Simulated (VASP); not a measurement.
# Li4F (R-3m) in VASP: notebook, part 2 of 2

VASP 6.6.1. Earlier steps stand in the parts before.

**3. Single point, PBE, collinear spin, ferromagnetic start**

INCAR

```
PREC     = Accurate       # precision mode
ENCUT    = 520            # plane-wave cutoff, eV
EDIFF    = 1E-7           # SCF threshold, eV
ISMEAR   = 0              # smearing method
SIGMA    = 0.1            # smearing width, eV
LREAL    = False          # projectors in reciprocal space
LASPH    = True           # aspherical terms in the spheres
NELM     = 150            # most SCF steps
ALGO     = Normal         # electronic algorithm
ISIF     = 2              # what is computed and relaxed
LWAVE    = False          # write WAVECAR
LCHARG   = False          # write CHGCAR
ISPIN    = 2              # spin polarisation
MAGMOM   = 0 0 0 0 1      # initial moments
LORBIT   = 11             # projections on sites
GGA      = PE             # functional
NBANDS   = 22             # bands
```

KPOINTS

```
regular mesh
0
Gamma
  6 6 6
```

POSCAR

```
Li4F
1.0
    2.4381998300      1.4076953300      3.2955110700
   -2.4381998300      1.4076953300      3.2955110700
    0.0000000000     -2.8153906500      3.2955110700
Li F
4 1
Direct
    0.5000000000      0.5000000000      0.0000000000
    0.0000000000      0.5000000000      0.5000000000
    0.5000000000      0.0000000000      0.5000000000
    0.5000000000      0.5000000000      0.5000000000
    0.0000000000      0.0000000000      0.0000000000
```

Potentials or basis: VASP PAW PBE potentials, release 64 (Li_sv, F).

Command:

```
cat potpaw_PBE.64/Li_sv/POTCAR potpaw_PBE.64/F/POTCAR > POTCAR
mpirun -np 1 vasp_std > vasp.out
```

OUTCAR:

```text
PREC = Accurate
   ENCUT = 520
   EDIFF = 1E-7
   ISMEAR = 0
   LREAL = False
   LASPH = True
   NELM = 150
   ISIF = 2
   ISPIN = 2
   LORBIT = 11
   GGA = PE

 ion  position               nearest neighbor table
   1  0.500  0.500  0.000-   4 2.17   4 2.17   3 2.44   2 2.44   3 2.44   2 2.44
   2  0.000  0.500  0.500-   4 2.17   4 2.17   1 2.44   1 2.44   3 2.44   3 2.44
   3  0.500  0.000  0.500-   4 2.17   4 2.17   1 2.44   1 2.44   2 2.44   2 2.44
   4  0.500  0.500  0.500-   1 2.17   1 2.17   3 2.17   2 2.17   3 2.17   2 2.17
   5  0.000  0.000  0.000-

  LATTYP: Found a trigonal (rhomboedric) cell.
 ALAT       =     4.3343762833
[... 1390 lines left out ...]
     0.000000000 -2.815390650  3.295511070     0.000000000 -0.236793663  0.101147691

 POSITION                                       TOTAL-FORCE (eV/Angst)
 -----------------------------------------------------------------------------------
      0.00000      1.40770      3.29551         0.000000     -0.000000      0.000000
     -1.21910     -0.70385      3.29551         0.000000      0.000000     -0.000000
      1.21910     -0.70385      3.29551        -0.000000     -0.000000     -0.000000
      0.00000      0.00000      4.94327        -0.000000     -0.000000      0.000000
      0.00000      0.00000      0.00000         0.000000     -0.000000     -0.000000
 -----------------------------------------------------------------------------------
    total drift:                               -0.000000      0.000000     -0.000000

  FREE ENERGIE OF THE ION-ELECTRON SYSTEM (eV)
  ---------------------------------------------------
  free  energy   TOTEN  =        -9.2673571118 eV

  energy  without entropy=       -9.2610105205  energy(sigma->0) =       -9.26418382

 total charge

# of ion       s       p       d       tot
------------------------------------------
    1        2.053   0.080   0.000   2.133
    2        2.053   0.080   0.000   2.133
    3        2.053   0.080   0.000   2.133
    4        2.099   0.095   0.000   2.193
    5        1.750   4.255   0.000   6.005
--------------------------------------------------
tot         10.009   4.589   0.000  14.598

 magnetization (x)

# of ion       s       p       d       tot
------------------------------------------
    1        0.025   0.044   0.000   0.070
    2        0.025   0.044   0.000   0.070
    3        0.025   0.044   0.000   0.070
    4        0.028   0.065   0.000   0.093
    5       -0.002   0.042   0.000   0.041
--------------------------------------------------
tot          0.102   0.241   0.000   0.343
```

Run time: 82 s. Hardware: 1 thread of Intel Xeon Platinum 8259CL at 2.50GHz (Skylake/Cascade Lake), shared host; peak memory 0.23 GiB.

Results:

| Quantity | Value |
| --- | --- |
| Free energy | -9.2674 eV |
| Net moment | 1.01 μB per cell |
| Site moments | Li +0.07, +0.09; F +0.04 μB |
| Valence electrons inside the program's atomic spheres | Li 2.13, 2.19; F 6.00 |

Levels at points of the mesh, in eV from the Fermi level:
Spin up:
| k point | band 8 | band 9 | band 10 | band 11 | band 12 | band 13 |
| --- | --- | --- | --- | --- | --- | --- |
| (0.00, 0.00, 0.00) | -4.57 | -2.92 | -0.77 | 2.55 | 2.55 | 4.12 |
| (0.50, 0.00, 0.00) | -4.64 | -1.52 | -0.87 | 0.45 | 2.13 | 4.53 |
| (0.50, 0.50, 0.00) | -4.81 | -1.16 | -0.39 | 0.97 | 1.58 | 2.31 |
| (0.50, 0.50, 0.50) | -5.18 | -0.85 | -0.59 | 0.25 | 3.05 | 3.05 |
Spin down:
```tsv
k point	band 7	band 8	band 9	band 10	band 11	band 12
(0.00, 0.00, 0.00)	-5.27	-4.56	-2.41	1.17	2.71	2.71
(0.50, 0.00, 0.00)	-5.18	-4.64	-0.96	-0.02	1.76	2.13
(0.50, 0.50, 0.00)	-5.35	-4.81	-0.30	0.48	1.61	2.39
(0.50, 0.50, 0.50)	-5.35	-5.20	-0.35	0.84	1.66	3.18
```
